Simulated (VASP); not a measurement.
# Mg7VO8 (Fm-3m) in VASP: single point with PBE

Aim: the single point of Mg7VO8 with PBE.

Program: VASP 6.6.1. These are calculated values, not measurements. Logs are shortened: lines on timing, memory, paths and dates and some standing lists are left out, and cuts for length are marked.

## 1. The cell of the first run

The structure is cubic, space group Fm-3m (No. 225). Conventional cell: a = 8.424 Å, b = 8.424 Å, c = 8.424 Å, α = 90.00°, β = 90.00°, γ = 90.00°. V (site symmetry m-3m) has 6 O at 2.11 Å within 2.8 Å. O (site symmetry -43m) has 6 Mg at 2.11 Å within 2.8 Å. O (site symmetry 4mm) has 1 V at 2.11 Å and 5 Mg at 2.11 Å within 2.8 Å. Within 2.8 Å of Mg (site symmetry mmm) lie 6 O at 2.11 Å. Mg (site symmetry m-3m) has 6 O at 2.11 Å within 2.8 Å.

## 2. Single point, PBE, collinear spin, ferromagnetic start

File INCAR:

```
SYSTEM = Mg7VO8
PREC     = Accurate       ! precision mode
ENCUT    = 600            ! plane-wave cutoff, eV
EDIFF    = 1E-6           ! SCF threshold, eV
ISMEAR   = -1             ! smearing method
SIGMA    = 0.01           ! smearing width, eV
LREAL    = .False.        ! projectors in reciprocal space
LASPH    = .True.         ! aspherical terms in the spheres
NELM     = 200            ! most SCF steps
ALGO     = Normal         ! electronic algorithm
ISIF     = 2              ! what is computed and relaxed
LWAVE    = .False.        ! write WAVECAR
LCHARG   = .True.         ! write CHGCAR
ISPIN    = 2              ! spin polarisation
MAGMOM   = 3 0 0 0 0 0 0 0 0 0 0 0 0 0 0 0 ! initial moments
LORBIT   = 11             ! projections on sites
LMAXMIX  = 4              ! l up to which the mixer works
GGA      = PE             ! functional
LELF     = .True.         ! ELF
LVHAR    = .True.       
NBANDS   = 56             ! bands
GGA_COMPAT= .False.
```

File KPOINTS:

```
Automatic mesh
0
Gamma
  1 1 1
  0 0 0
```

File POSCAR:

```
Mg7VO8
1.0
    0.0000000000      4.2120000000      4.2120000000
    4.2120000000      0.0000000000      4.2120000000
    4.2120000000      4.2120000000      0.0000000000
V O Mg
1 8 7
Direct
    0.0000000000      0.0000000000      0.0000000000
    0.2500000000      0.2500000000      0.2500000000
    0.2500000000      0.2500000000      0.7500000000
    0.2500000000      0.7500000000      0.2500000000
    0.2500000000      0.7500000000      0.7500000000
    0.7500000000      0.2500000000      0.2500000000
    0.7500000000      0.2500000000      0.7500000000
    0.7500000000      0.7500000000      0.2500000000
    0.7500000000      0.7500000000      0.7500000000
    0.0000000000      0.0000000000      0.5000000000
    0.0000000000      0.5000000000      0.0000000000
    0.0000000000      0.5000000000      0.5000000000
    0.5000000000      0.0000000000      0.0000000000
    0.5000000000      0.0000000000      0.5000000000
    0.5000000000      0.5000000000      0.0000000000
    0.5000000000      0.5000000000      0.5000000000
```

Potentials or basis: VASP PAW PBE potentials, release 64 (V_sv, O, Mg).

Launch:

```sh
cat potpaw_PBE.64/V_sv/POTCAR potpaw_PBE.64/O/POTCAR potpaw_PBE.64/Mg/POTCAR > POTCAR
mpirun -np 1 vasp_gam > vasp.out
```

OUTCAR:

```text
SYSTEM = Mg7VO8
   PREC = Accurate
   ENCUT = 600
   EDIFF = 1E-6
   ISMEAR = -1
   LREAL = .False.
   LASPH = .True.
   NELM = 200
   ISIF = 2
   ISPIN = 2
   LORBIT = 11
   GGA = PE

 ion  position               nearest neighbor table
   1  0.000  0.000  0.000-   3 2.11   4 2.11   5 2.11   6 2.11   7 2.11   8 2.11  10 2.98  11 2.98
                            13 2.98  10 2.98  12 2.98  14 2.98  11 2.98  12 2.98  15 2.98  13 2.98
   2  0.250  0.250  0.250-  10 2.11  11 2.11  12 2.11  13 2.11  14 2.11  15 2.11
   3  0.250  0.250  0.750-   1 2.11  11 2.11  12 2.11  13 2.11  14 2.11  16 2.11
   4  0.250  0.750  0.250-   1 2.11  10 2.11  12 2.11  13 2.11  15 2.11  16 2.11
   5  0.250  0.750  0.750-   1 2.11  10 2.11  11 2.11  14 2.11  15 2.11  16 2.11
   6  0.750  0.250  0.250-   1 2.11  10 2.11  11 2.11  14 2.11  15 2.11  16 2.11
   7  0.750  0.250  0.750-   1 2.11  10 2.11  12 2.11  13 2.11  15 2.11  16 2.11
   8  0.750  0.750  0.250-   1 2.11  11 2.11  12 2.11  13 2.11  14 2.11  16 2.11
   9  0.750  0.750  0.750-  10 2.11  11 2.11  12 2.11  13 2.11  14 2.11  15 2.11
  10  0.000  0.000  0.500-   2 2.11   4 2.11   5 2.11   6 2.11   7 2.11   9 2.11   1 2.98  12 2.98
                            14 2.98   1 2.98  11 2.98  13 2.98  11 2.98  12 2.98  16 2.98  13 2.98
  11  0.000  0.500  0.000-   2 2.11   3 2.11   5 2.11   6 2.11   8 2.11   9 2.11   1 2.98  12 2.98
                            15 2.98  10 2.98  12 2.98  16 2.98   1 2.98  10 2.98  13 2.98  13 2.98
  12  0.000  0.500  0.500-   2 2.11   3 2.11   4 2.11   7 2.11   8 2.11   9 2.11  10 2.98  11 2.98
                            16 2.98   1 2.98  11 2.98  15 2.98   1 2.98  10 2.98  14 2.98  14 2.98
  13  0.500  0.000  0.000-   2 2.11   3 2.11   4 2.11   7 2.11   8 2.11   9 2.11   1 2.98  14 2.98
                            15 2.98  10 2.98  14 2.98  16 2.98  11 2.98  15 2.98  16 2.98   1 2.98
  14  0.500  0.000  0.500-   2 2.11   3 2.11   5 2.11   6 2.11   8 2.11   9 2.11  10 2.98  13 2.98
                            16 2.98   1 2.98  13 2.98  15 2.98  12 2.98  15 2.98  16 2.98   1 2.98
  15  0.500  0.500  0.000-   2 2.11   4 2.11   5 2.11   6 2.11   7 2.11   9 2.11  11 2.98  13 2.98
                            16 2.98  12 2.98  14 2.98  16 2.98   1 2.98  13 2.98  14 2.98   1 2.98
  16  0.500  0.500  0.500-   3 2.11   4 2.11   5 2.11   6 2.11   7 2.11   8 2.11  12 2.98  14 2.98
                            15 2.98  11 2.98  13 2.98  15 2.98  10 2.98  13 2.98  14 2.98  10 2.98

  LATTYP: Found a face centered cubic cell.
 ALAT       =     8.4240000000

  Lattice vectors:

 A1 = (   0.0000000000,   4.2120000000,   4.2120000000)
 A2 = (   4.2120000000,   0.0000000000,   4.2120000000)
 A3 = (   4.2120000000,   4.2120000000,   0.0000000000)

Analysis of symmetry for initial positions (statically):
=====================================================================
 Subroutine PRICEL returns:
 Original cell was already a primitive cell.

 Routine SETGRP: Setting up the symmetry group for a
 face centered cubic supercell.

 Subroutine GETGRP returns: Found 48 space group operations
 (whereof 48 operations were pure point group operations)
 out of a pool of 48 trial point group operations.

The static configuration has the point symmetry O_h .

Analysis of symmetry for dynamics (positions and initial velocities):
=====================================================================
 Subroutine PRICEL returns:
 Original cell was already a primitive cell.

 Routine SETGRP: Setting up the symmetry group for a
 face centered cubic supercell.

 Subroutine GETGRP returns: Found 48 space group operations
 (whereof 48 operations were pure point group operations)
 out of a pool of 48 trial point group operations.

The dynamic configuration has the point symmetry O_h .

Analysis of structural, dynamic, and magnetic symmetry:
=====================================================================
 Subroutine PRICEL returns:
 Original cell was already a primitive cell.

 Routine SETGRP: Setting up the symmetry group for a
 face centered cubic supercell.

 Subroutine GETGRP returns: Found 48 space group operations
 (whereof 48 operations were pure point group operations)
 out of a pool of 48 trial point group operations.

The overall configuration has the point symmetry O_h .

 Subroutine INISYM returns: Found 48 space group operations
 (whereof 48 operations are pure point group operations),
 and found     1 'primitive' translations

----------------------------------------------------------------------------------------

                                     Primitive cell

  volume of cell :     149.4497

  direct lattice vectors                    reciprocal lattice vectors
     0.000000000  4.212000000  4.212000000    -0.118708452  0.118708452  0.118708452
[... 87 lines left out ...]
   LASPH  =      T    aspherical Exc in radial PAW
   ENCUT  =  600.0 eV  44.10 Ry    6.64 a.u.  11.90 11.90 11.90*2*pi/ulx,y,z
   NELM   =    200;   NELMIN=  2; NELMDL= -5     # of ELM steps
   EDIFF  = 0.1E-05   stopping-criterion for ELM
   LREAL  =      F    real-space projection
   EDIFFG = 0.1E-04   stopping-criterion for IOM
   NSW    =      0    number of steps for IOM
   IBRION =     -1    ionic relax: 0-MD 1-quasi-New 2-CG
   NFREE  =      0    steps in history (QN), initial steepest desc. (CG)
   ISIF   =      2    stress and relaxation
   ISYM   =      2    0-nonsym 1-usesym 2-fastsym
   POTIM  = 0.5000    time-step for ionic-motion
   TEBEG  =    0.0;   TEEND  =   0.0 temperature during run
   PSTRESS=    0.0 pullay stress
   NELECT =      75.0000    total number of electrons
   NUPDOWN=      -1.0000    fix difference up-down
   EMIN   =  10.00;   EMAX   =-10.00  energy-range for DOS
   EFERMI =   0.00;   METHOD = LEGACY
   ISMEAR =    -1;   SIGMA  =   0.01  broadening in eV -4-tet -1-fermi 0-gaus
   EFERMI_NEDOS =   21; number of points for ismear=-14 and -15
   IALGO  =     38    algorithm
   IMIX   =      4    mixing-type and parameters
     AMIX     =   0.40;   BMIX     =  1.00
     AMIX_MAG =   1.60;   BMIX_MAG =  1.00
  volume/ion in A,a.u.               =       9.34        63.03
  Fermi-wavevector in a.u.,A,eV,Ry     =   1.300959  2.458456 23.027778  1.692494
  Thomas-Fermi vector in A             =   2.432124
   LORBIT       =     11    0 simple, 1 ext, 2 COOP (PROOUT), +10 PAW based schemes
   GGA     = PE    functional components
   LHFCALC =     F    Hartree Fock is set to
   AEXX    =    0.0000 exact exchange contribution
   IVDW    =     0    specifies the selected vdW correction
   LEPSILON=     F    determine dielectric tensor
   LRPA    =     F    only Hartree local field effects (RPA)
 spin polarized calculation
  energy-cutoff  :      600.00
  volume of cell :      149.45
 maximum number of plane-waves:      2515
 NGX is ok and might be reduce to    48

 number of electron      75.0000033 magnetization       2.9993789

 Free energy of the ion-electron system (eV)
  ---------------------------------------------------
  ext. energy  EPLUGINS =         0.00000000
  ---------------------------------------------------
  free energy    TOTEN  =       -94.55754661 eV

  energy without entropy =      -94.55754661  energy(sigma->0) =      -94.55754661

 E-fermi :   7.5692     XC(G=0): -11.2350

 val. band max:        7.2378768836   @ k =   0.0000   0.0000   0.0000
 cond. band min:       8.5446944579   @ k =   0.0000   0.0000   0.0000
 fundamental gap:      1.3068175743
 Fermi energy:         7.5692357637

 spin component 1

 k-point     1 :       0.0000    0.0000    0.0000
  band No.  band energies     occupation
      1     -57.1169      1.00000
      2     -31.0775      1.00000
      3     -31.0773      1.00000
      4     -31.0773      1.00000
      5     -13.3434      1.00000
      6     -12.0210      1.00000
[... 41 lines left out ...]
     48      13.6441      0.00000
     49      13.8205      0.00000
 Fermi energy:         7.5692357637

 spin component 2

 k-point     1 :       0.0000    0.0000    0.0000
  band No.  band energies     occupation
      1     -54.7245      1.00000
      2     -28.7106      1.00000
      3     -28.7106      1.00000
      4     -28.7106      1.00000
      5     -13.3088      1.00000
      6     -12.0014      1.00000
[... 41 lines left out ...]
     48      13.6953      0.00000
     49      14.3543      0.00000
 [bands above 49 left out]

------------------------ aborting loop because EDIFF is reached ----------------------------------------

  FORCE on cell =-STRESS in cart. coord.  units (eV):
  Direction    XX          YY          ZZ          XY          YZ          ZX
  --------------------------------------------------------------------------------------
  -------------------------------------------------------------------------------------
  Total        7.4000491      7.4000491      7.4000491     -0.0000000      0.0000000     -0.0000000
  in kB       79.3323098     79.3323098     79.3323098     -0.0000000      0.0000000     -0.0000000
  external PRESSURE =      79.3323098 kB  Pullay stress =       0.0000000 kB

 VOLUME and BASIS-vectors are now :
 -----------------------------------------------------------------------------
  energy-cutoff  :      600.00
  volume of cell :      149.45
      direct lattice vectors                 reciprocal lattice vectors
     0.000000000  4.212000000  4.212000000    -0.118708452  0.118708452  0.118708452
     4.212000000  0.000000000  4.212000000     0.118708452 -0.118708452  0.118708452
     4.212000000  4.212000000  0.000000000     0.118708452  0.118708452 -0.118708452

 POSITION                                       TOTAL-FORCE (eV/Angst)
 -----------------------------------------------------------------------------------
      0.00000      0.00000      0.00000        -0.000000      0.000000      0.000000
      2.10600      2.10600      2.10600        -0.000000     -0.000000      0.000000
      4.21200      4.21200      2.10600        -0.000000      0.000000      0.299309
      4.21200      2.10600      4.21200        -0.000000      0.299309      0.000000
      6.31800      4.21200      4.21200        -0.299309      0.000000      0.000000
      2.10600      4.21200      4.21200         0.299309      0.000000      0.000000
[... 8 lines left out ...]
      2.10600      2.10600      4.21200        -0.000000     -0.000000      0.000000
      4.21200      4.21200      4.21200        -0.000000      0.000000      0.000000
 -----------------------------------------------------------------------------------
    total drift:                                0.000000     -0.000000     -0.000000

  FREE ENERGIE OF THE ION-ELECTRON SYSTEM (eV)
  ---------------------------------------------------
  free  energy   TOTEN  =       -94.5575466146 eV

  energy  without entropy=      -94.5575466146  energy(sigma->0) =      -94.55754661

 total charge

# of ion       s       p       d       tot
------------------------------------------
    1        2.156   6.170   3.258  11.584
    2        1.504   3.653   0.000   5.157
    3        1.510   3.633   0.000   5.143
    4        1.510   3.633   0.000   5.143
    5        1.510   3.633   0.000   5.143
    6        1.510   3.633   0.000   5.143
[... 8 lines left out ...]
   15        0.123   0.175   0.089   0.387
   16        0.132   0.183   0.079   0.394
--------------------------------------------------
tot         15.096  36.504   3.869  55.468

 magnetization (x)

# of ion       s       p       d       tot
------------------------------------------
    1        0.015   0.018   2.452   2.485
    2       -0.000  -0.001   0.000  -0.002
    3       -0.002  -0.004   0.000  -0.006
    4       -0.002  -0.004   0.000  -0.006
    5       -0.002  -0.004   0.000  -0.006
    6       -0.002  -0.004   0.000  -0.006
[... 8 lines left out ...]
   15        0.001   0.000   0.005   0.005
   16       -0.002  -0.001   0.006   0.003
--------------------------------------------------
tot          0.005  -0.009   2.487   2.483
```

It took 1.8 min on 1 thread of Intel Xeon 8481C, shared host; peak memory 0.39 GiB.

Results:

| Property | Result |
| --- | --- |
| Free energy | -94.5575 eV |
| Pressure | 7.9 GPa |
| Net moment | 3.00 μB per cell |
| Site moments | V +2.48; O -0.00, -0.01 (each value once); Mg +0.01, +0.00 (each value once) μB |
| Valence electrons inside the program's atomic spheres | V 11.58; O 5.16, 5.14 (each value once); Mg 0.39 |

Levels at points of the mesh, in eV from the Fermi level:
Spin up:
| k point | band 36 | band 37 | band 38 | band 39 | band 40 | band 41 | band 42 | band 43 |
| --- | --- | --- | --- | --- | --- | --- | --- | --- |
| (0.00, 0.00, 0.00) | -3.61 | -0.33 | -0.33 | -0.33 | 0.98 | 2.88 | 2.88 | 4.00 |
Spin down:
| k point | band 34 | band 35 | band 36 | band 37 | band 38 | band 39 |
| --- | --- | --- | --- | --- | --- | --- |
| (0.00, 0.00, 0.00) | -3.61 | -3.61 | -3.61 | 1.18 | 2.05 | 2.05 |

Caveat: the k points lie up to 1.29 Å⁻¹ apart, too coarse for converged energies, forces and pressures.
